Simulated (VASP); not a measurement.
# CrO2 (Pnnm) in VASP: further runs, part 2 of 2

VASP 6.6.1.

**3. Single point, PBE**

This run uses another cell than the first one, of 10.03 Å³/atom.

INCAR

```
SYSTEM = CrO2
PREC = Accurate ; ENCUT = 520
EDIFF = 1E-7 ; ISMEAR = 0
SIGMA = 0.1 ; LREAL = .False.
LASPH = .True. ; NELM = 60
ALGO = Normal ; ISIF = 2
LWAVE = .False. ; LCHARG = .True.
GGA = PE ; LELF = .True.
LVHAR = .True. ; NBANDS = 33
```

KPOINTS

```
Automatic mesh
0
Gamma
  8 8 12
  0 0 0
```

POSCAR

```
CrO2
1.0
    4.4480510066      0.0000000000      0.0000000000
    0.0000000000      4.5292350067      0.0000000000
    0.0000000000      0.0000000000      2.9859640000
Cr O
2 4
Direct
    0.5000000000      0.5000000000      0.5000000000
    0.0000000000      0.0000000000      0.0000000000
    0.7929690000      0.1898170000      0.5000000000
    0.2070310000      0.8101830000      0.5000000000
    0.7070310000      0.6898170000      0.0000000000
    0.2929690000      0.3101830000      0.0000000000
```

Potentials or basis: VASP PAW PBE potentials, release 64 (Cr_pv, O).

Started as:

```console
$ cat potpaw_PBE.64/Cr_pv/POTCAR potpaw_PBE.64/O/POTCAR > POTCAR
$ mpirun -np 1 vasp_std > vasp.out
```

OUTCAR:

```text
SYSTEM = CrO2
   PREC = Accurate
   ENCUT = 520
   EDIFF = 1E-7
   ISMEAR = 0
   LREAL = .False.
   LASPH = .True.
   NELM = 60
   ISIF = 2
   GGA = PE

 ion  position               nearest neighbor table
   1  0.500  0.500  0.500-   3 1.92   4 1.92   5 1.95   6 1.95   5 1.95   6 1.95
   2  0.000  0.000  0.000-   5 1.92   6 1.92   3 1.95   4 1.95   3 1.95   4 1.95
   3  0.793  0.190  0.500-   1 1.92   2 1.95   2 1.95
   4  0.207  0.810  0.500-   1 1.92   2 1.95   2 1.95
   5  0.707  0.690  0.000-   2 1.92   1 1.95   1 1.95
   6  0.293  0.310  0.000-   2 1.92   1 1.95   1 1.95

  LATTYP: Found a simple orthorhombic cell.
 ALAT       =     2.9859640000
 B/A-ratio  =     1.4896532599
 C/A-ratio  =     1.5168417994

  Lattice vectors:

 A1 = (   0.0000000000,   0.0000000000,   2.9859640000)
 A2 = (   4.4480510066,   0.0000000000,   0.0000000000)
 A3 = (   0.0000000000,   4.5292350067,   0.0000000000)

Analysis of symmetry for initial positions (statically):
=====================================================================
 Subroutine PRICEL returns:
 Original cell was already a primitive cell.

 Routine SETGRP: Setting up the symmetry group for a
 simple orthorhombic supercell.

 Subroutine GETGRP returns: Found  8 space group operations
 (whereof  4 operations were pure point group operations)
 out of a pool of  8 trial point group operations.

The static configuration has the point symmetry C_2h.
 The point group associated with its full space group is D_2h.

Analysis of symmetry for dynamics (positions and initial velocities):
=====================================================================
 Subroutine PRICEL returns:
 Original cell was already a primitive cell.

 Routine SETGRP: Setting up the symmetry group for a
 simple orthorhombic supercell.

 Subroutine GETGRP returns: Found  8 space group operations
 (whereof  4 operations were pure point group operations)
 out of a pool of  8 trial point group operations.

The dynamic configuration has the point symmetry C_2h.
 The point group associated with its full space group is D_2h.

 Subroutine INISYM returns: Found  8 space group operations
 (whereof  4 operations are pure point group operations),
 and found     1 'primitive' translations

----------------------------------------------------------------------------------------

                                     Primitive cell

  volume of cell :      60.1560

  direct lattice vectors                    reciprocal lattice vectors
     4.448051007  0.000000000  0.000000000     0.224817566  0.000000000  0.000000000
     0.000000000  4.529235007  0.000000000     0.000000000  0.220787837  0.000000000
     0.000000000  0.000000000  2.985964000     0.000000000  0.000000000  0.334900220

  length of vectors
     4.448051007  4.529235007  2.985964000     0.224817566  0.220787837  0.334900220

  position of ions in fractional coordinates (direct lattice)
     0.500000000  0.500000000  0.500000000
     0.000000000  0.000000000  0.000000000
     0.792969000  0.189817000  0.500000000
     0.207031000  0.810183000  0.500000000
     0.707031000  0.689817000  0.000000000
     0.292969000  0.310183000  0.000000000
[... 35 lines left out ...]

 Following reciprocal coordinates:
            Coordinates               Weight
  0.000000  0.000000  0.000000      1.000000
  0.125000  0.000000  0.000000      2.000000
  0.250000  0.000000  0.000000      2.000000
  0.375000  0.000000  0.000000      2.000000
  0.500000  0.000000  0.000000      1.000000
  0.000000  0.125000  0.000000      2.000000
[... 16 lines left out ...]
  0.250000  0.500000  0.000000      2.000000
  0.375000  0.500000  0.000000      2.000000
 [... further k-points ...]
   k-points           NKPTS =    175   k-points in BZ     NKDIM =    175   number of bands    NBANDS=     33
   number of dos      NEDOS =    301   number of ions     NIONS =      6
   total plane-waves  NPLWV =  31104
   dimension x,y,z NGX =    36 NGY =   36 NGZ =   24
   dimension x,y,z NGXF=    72 NGYF=   72 NGZF=   48
   ions per type =               2   4
   NGX,Y,Z   is equivalent  to a cutoff of  13.46, 13.21, 13.36 a.u.
   NGXF,Y,Z  is equivalent  to a cutoff of  26.91, 26.43, 26.72 a.u.
 SYSTEM =  CrO2
   PREC   = accura    normal or accurate (medium, high low for compatibility)
   ISTART =      0    job   : 0-new  1-cont  2-samecut
   ICHARG =      2    charge: 1-file 2-atom 10-const
   ISPIN  =      1    spin polarized calculation?
   LNONCOLLINEAR =      F non collinear calculations
   LSORBIT =      F    spin-orbit coupling
   LASPH  =      T    aspherical Exc in radial PAW
   ENCUT  =  520.0 eV  38.22 Ry    6.18 a.u.   8.27  8.42  5.55*2*pi/ulx,y,z
   NELM   =     60;   NELMIN=  2; NELMDL= -5     # of ELM steps
   EDIFF  = 0.1E-06   stopping-criterion for ELM
   LREAL  =      F    real-space projection
   EDIFFG = 0.1E-05   stopping-criterion for IOM
   NSW    =      0    number of steps for IOM
   IBRION =     -1    ionic relax: 0-MD 1-quasi-New 2-CG
   NFREE  =      0    steps in history (QN), initial steepest desc. (CG)
   ISIF   =      2    stress and relaxation
   ISYM   =      2    0-nonsym 1-usesym 2-fastsym
   POTIM  = 0.5000    time-step for ionic-motion
   TEBEG  =    0.0;   TEEND  =   0.0 temperature during run
   PSTRESS=    0.0 pullay stress
   NELECT =      48.0000    total number of electrons
   NUPDOWN=      -1.0000    fix difference up-down
   EMIN   =  10.00;   EMAX   =-10.00  energy-range for DOS
   EFERMI =   0.00;   METHOD = LEGACY
   ISMEAR =     0;   SIGMA  =   0.10  broadening in eV -4-tet -1-fermi 0-gaus
   EFERMI_NEDOS =   21; number of points for ismear=-14 and -15
   IALGO  =     38    algorithm
   IMIX   =      4    mixing-type and parameters
     AMIX     =   0.40;   BMIX     =  1.00
     AMIX_MAG =   1.60;   BMIX_MAG =  1.00
  volume/ion in A,a.u.               =      10.03        67.66
  Fermi-wavevector in a.u.,A,eV,Ry     =   1.518433  2.869422 31.370103  2.305638
  Thomas-Fermi vector in A             =   2.627554
   LORBIT       =      0    0 simple, 1 ext, 2 COOP (PROOUT), +10 PAW based schemes
   GGA     = PE    functional components
   LHFCALC =     F    Hartree Fock is set to
   AEXX    =    0.0000 exact exchange contribution
   IVDW    =     0    specifies the selected vdW correction
   LEPSILON=     F    determine dielectric tensor
   LRPA    =     F    only Hartree local field effects (RPA)
 non-spin polarized calculation
 Gauss-broadening in eV      SIGMA  =   0.10
  energy-cutoff  :      520.00
  volume of cell :       60.16
 maximum number of plane-waves:      1646
 NGX is ok and might be reduce to    36
   NGX = 17   NGY = 17   NGZ = 11

 number of electron      47.9999988 magnetization

 Free energy of the ion-electron system (eV)
  ---------------------------------------------------
  ext. energy  EPLUGINS =         0.00000000
  ---------------------------------------------------
  free energy    TOTEN  =       -48.85837491 eV

  energy without entropy =      -48.80258216  energy(sigma->0) =      -48.83047853

 E-fermi :   5.2478     XC(G=0): -11.6503

 val. band max:        5.2477904390   @ k =   0.0000   0.3750   0.3333
 cond. band min:       5.2509385586   @ k =   0.3750   0.3750   0.3333
 fundamental gap:      0.0031481196
 Fermi energy:         5.2478109999

 k-point     1 :       0.0000    0.0000    0.0000
  band No.  band energies     occupation
      1     -38.8808      2.00000
      2     -38.8688      2.00000
      3     -38.8570      2.00000
      4     -38.8526      2.00000
      5     -38.8061      2.00000
      6     -38.8001      2.00000
[... 853 lines left out ...]
     32       8.6517      0.00000
     33      11.1038      0.00000

 [... further k-points ...]

------------------------ aborting loop because EDIFF is reached ----------------------------------------

  FORCE on cell =-STRESS in cart. coord.  units (eV):
  Direction    XX          YY          ZZ          XY          YZ          ZX
  --------------------------------------------------------------------------------------
  -------------------------------------------------------------------------------------
  Total       -3.1427703     -3.3355394    -11.2925008     -0.0000000      0.0000000      0.0000000
  in kB      -83.7035827    -88.8377357   -300.7610079     -0.0000000      0.0000000      0.0000000
  external PRESSURE =    -157.7674421 kB  Pullay stress =       0.0000000 kB

 VOLUME and BASIS-vectors are now :
 -----------------------------------------------------------------------------
  energy-cutoff  :      520.00
  volume of cell :       60.16
      direct lattice vectors                 reciprocal lattice vectors
     4.448051007  0.000000000  0.000000000     0.224817566  0.000000000  0.000000000
     0.000000000  4.529235007  0.000000000     0.000000000  0.220787837  0.000000000
     0.000000000  0.000000000  2.985964000     0.000000000  0.000000000  0.334900220

 POSITION                                       TOTAL-FORCE (eV/Angst)
 -----------------------------------------------------------------------------------
      2.22403      2.26462      1.49298         0.000000      0.000000      0.000000
      0.00000      0.00000      0.00000         0.000000      0.000000      0.000000
      3.52717      0.85973      1.49298        -0.027233      0.151171     -0.000000
      0.92088      3.66951      1.49298         0.027233     -0.151171      0.000000
      3.14491      3.12434      0.00000         0.027233      0.151171      0.000000
      1.30314      1.40489      0.00000        -0.027233     -0.151171     -0.000000
 -----------------------------------------------------------------------------------
    total drift:                                0.000000      0.000000     -0.000000

  FREE ENERGIE OF THE ION-ELECTRON SYSTEM (eV)
  ---------------------------------------------------
  free  energy   TOTEN  =       -48.8583749083 eV

  energy  without entropy=      -48.8025821588  energy(sigma->0) =      -48.83047853
```

Wall time 2.3 min (1 thread of Intel Xeon 6975P-C (Granite Rapids), shared host); peak memory 0.37 GiB.

What came out:

```
Free energy            : -48.8584 eV
Pressure               : -15.8 GPa
Largest force          : 0.154 eV/Å
Band gap on the k mesh : zero (bands 24 and 25 overlap by 0.55 eV)
```

Forces in eV/Å, atoms in the order of the input:
```
Cr   0.000  0.000  0.000
Cr   0.000  0.000  0.000
O   -0.027  0.151  0.000
O    0.027 -0.151  0.000
O    0.027  0.151  0.000
O   -0.027 -0.151  0.000
```

Stress tensor (GPa, compression positive):
```
 -8.37   0.00   0.00
  0.00  -8.88   0.00
  0.00   0.00 -30.08
```

Caveat: the stress differs along the axes, from -30 to -8 GPa; the run has no spin polarisation; semilocal functionals often make such compounds metallic where correlation or magnetic order opens a gap, which also shifts bond lengths. With open d or f shells a metallic result of PBE can be an artefact of self-interaction; +U or a hybrid may open a gap.

**4. Single point, PBE, collinear spin, ferromagnetic start**

This run uses another cell than the first one, of 10.03 Å³/atom.

INCAR

```
PREC = Accurate
ENCUT = 520
EDIFF = 1E-7
ISMEAR = 0
SIGMA = 0.1
LREAL = False
LASPH = True
NELM = 150
ALGO = Normal
ISIF = 2
LWAVE = False
LCHARG = False
ISPIN = 2
MAGMOM = 3 3 0 0 0 0
LORBIT = 11
LMAXMIX = 4
GGA = PE
NBANDS = 37
```

KPOINTS

```
regular mesh
0
Gamma
  4 4 6
```

POSCAR is that of step 3.

Started as:

```console
$ cat potpaw_PBE.64/Cr_pv/POTCAR potpaw_PBE.64/O/POTCAR > POTCAR
$ mpirun -np 1 vasp_std > vasp.out
```

Wall time 66 s (1 thread of Intel Xeon 6975P-C (Granite Rapids), shared host); peak memory 0.26 GiB.

The run converged. Its results:

```
Free energy                                           : -50.2651 eV
Pressure                                              : -9.3 GPa
Largest force                                         : 0.303 eV/Å
Band gap on the k mesh                                : zero (filled and empty bands overlap)
Net moment                                            : 4.00 μB per cell
Site moments                                          : Cr +2.15; O -0.10 μB
Valence electrons inside the program's atomic spheres : Cr 10.71; O 5.00
```

Forces in eV/Å, atoms in the order of the input:
```
Cr   0.000  0.000  0.000
Cr   0.000  0.000  0.000
O    0.261 -0.155  0.000
O   -0.261  0.155  0.000
O   -0.261 -0.155  0.000
O    0.261  0.155  0.000
```

Stress tensor (GPa, compression positive):
```
 -7.70   0.00   0.00
  0.00  -8.00   0.00
  0.00   0.00 -12.24
```

Levels at points of the mesh, in eV from the Fermi level:
Spin up:
```
           k point  band 24  band 25  band 26  band 27  band 28  band 29
(0.00, 0.00, 0.00)    -1.10    -1.05    -1.00    -0.49     0.93     1.15
(0.50, 0.00, 0.00)    -0.81    -0.31    -0.31     0.31     0.31     3.14
(0.00, 0.50, 0.00)    -0.81    -0.31    -0.31     0.30     0.30     3.09
(0.50, 0.50, 0.00)    -1.44    -1.10    -1.10     0.85     0.85     2.51
(0.00, 0.00, 0.50)    -0.75     0.03     0.03     0.69     0.69     2.33
(0.50, 0.00, 0.50)    -1.34    -0.74    -0.74     0.80     0.80     1.46
(0.00, 0.50, 0.50)    -1.37    -0.74    -0.74     0.92     0.92     1.44
(0.50, 0.50, 0.50)    -0.75    -0.13    -0.13     0.02     0.02     2.62
```
Spin down:
```csv
k point,band 18,band 19,band 20,band 21,band 22,band 23,band 24,band 25,band 26,band 27
"(0.00, 0.00, 0.00)",-3.24,-1.59,-1.26,-1.21,-0.84,0.99,1.10,1.27,1.31,1.33
"(0.50, 0.00, 0.00)",-3.96,-2.68,-2.68,-1.51,-1.51,1.67,1.67,1.86,1.86,2.02
"(0.00, 0.50, 0.00)",-3.94,-2.71,-2.71,-1.58,-1.58,1.65,1.65,1.87,1.87,2.02
"(0.50, 0.50, 0.00)",-2.90,-2.38,-2.38,-2.06,-2.06,1.08,1.08,1.31,1.31,2.29
"(0.00, 0.00, 0.50)",-3.65,-3.31,-3.31,-2.34,-2.34,1.69,1.69,2.11,2.11,2.46
"(0.50, 0.00, 0.50)",-3.49,-2.90,-2.90,-1.77,-1.77,0.85,0.85,2.15,2.15,2.38
"(0.00, 0.50, 0.50)",-3.52,-2.77,-2.77,-1.95,-1.95,0.79,0.79,2.15,2.15,2.55
"(0.50, 0.50, 0.50)",-3.61,-2.17,-2.17,-1.48,-1.48,1.38,1.38,2.01,2.01,2.18
```

Caveat: the cell stands under tension; semilocal functionals often make such compounds metallic where correlation or magnetic order opens a gap, which also shifts bond lengths; the run started ferromagnetic, and an antiferromagnetic order may lie lower in energy. With open d or f shells a metallic result of PBE can be an artefact of self-interaction; +U or a hybrid may open a gap.

**5. Overview**

```tsv
spin	cell	k mesh	gap on the mesh (eV)	pressure (GPa)	largest force (eV/Å)
off	a = 4.537, b = 4.538, c = 2.692 Å, 6 atoms, atomic positions A	8 × 8 × 12	none	0.7	0.02
off	a = 4.448, b = 4.529, c = 2.986 Å, 6 atoms, atomic positions B	8 × 8 × 12	none	-15.8	0.15
collinear, ferromagnetic start	a = 4.448, b = 4.529, c = 2.986 Å, 6 atoms, atomic positions B	4 × 4 × 6	none	-9.3	0.30
```

Alike in all rows: task single point; level PBE; potentials or basis VASP PAW PBE potentials, release 64 (Cr_pv, O); cutoff (eV) 520; smearing gaussian 0.1 eV.

Caveats: semilocal functionals often make such compounds metallic where correlation or magnetic order opens a gap, which also shifts bond lengths; the stress differs along the axes, from -30 to -8 GPa (at least some runs); the cell stands under tension (at least some runs); the run started ferromagnetic, and an antiferromagnetic order may lie lower in energy (at least some runs).

Absolute energies hang on the potentials; compare differences alone.

The gap in the log of VASP goes by the Fermi energy; the results here count the filled bands.